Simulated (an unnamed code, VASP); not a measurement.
# One calculation of Ta2Si, two programs

```
Ta Si
1.0
     3.25968    0.00000    0.00000
    -1.62984    2.82297    0.00000
     0.00000    0.00000    5.57941
Ta Si
2 1
Direct
  0.33333 0.66667 0.31049
  0.66667 0.33333 0.68951
  0.00000 0.00000 0.00000
```

Alike in both runs: functional PBEsol; k mesh 6 × 6 × 4; occupations gaussian, width 0.1 eV; no spin polarisation.

The unnamed code relaxed the structure, and its values are those at the end. VASP's run is a single point on that final structure, the one shown.

```csv
,VASP,unnamed code
version,VASP 6.6.1,unnamed code
potentials or method,"VASP PAW PBE potentials, release 64 (Ta_pv, Si)","scalar-relativistic, plane waves, PAW"
plane-wave cutoff (eV),520,420
valence electrons in the cell,26,30
```

The unnamed code gave:

* gap on the k mesh at the Fermi level (eV): none
* pressure (GPa): 0.1
* rms of the force components (eV/Å): 0.001

Question: Estimate VASP's values.

Answer: gap on the k mesh at the Fermi level (eV): none; pressure (GPa): 0.3; rms of the force components (eV/Å): 0.015.

VASP's potentials were made for PBE, not for PBEsol. A gap of «none» marks a metal or a gap that the smearing closes. With one functional, cell and mesh, what is left measures potentials, basis and numerics. VASP's potentials hold 26 valence electrons a cell and the unnamed code's 30, so a difference there can come from the potentials and not from the codes.

The k mesh is coarse, so the values compare programs but aren't converged. Neither program's run includes spin-orbit coupling.

Time and hardware:

- unnamed code: 4.1 s of wall time on 2 threads of an Intel Xeon 6975P-C (Granite Rapids), started by `dft run input.yaml --threads 2 --pin off --max-ram 5120MiB --backend cpu --events-out ev --progress --plain --runs-dir out`.

Each time is that of a single run on a host shared with other jobs, which can slow it. The unnamed code's time covers its whole relaxation, of 9 steps. The unnamed code was a development build.
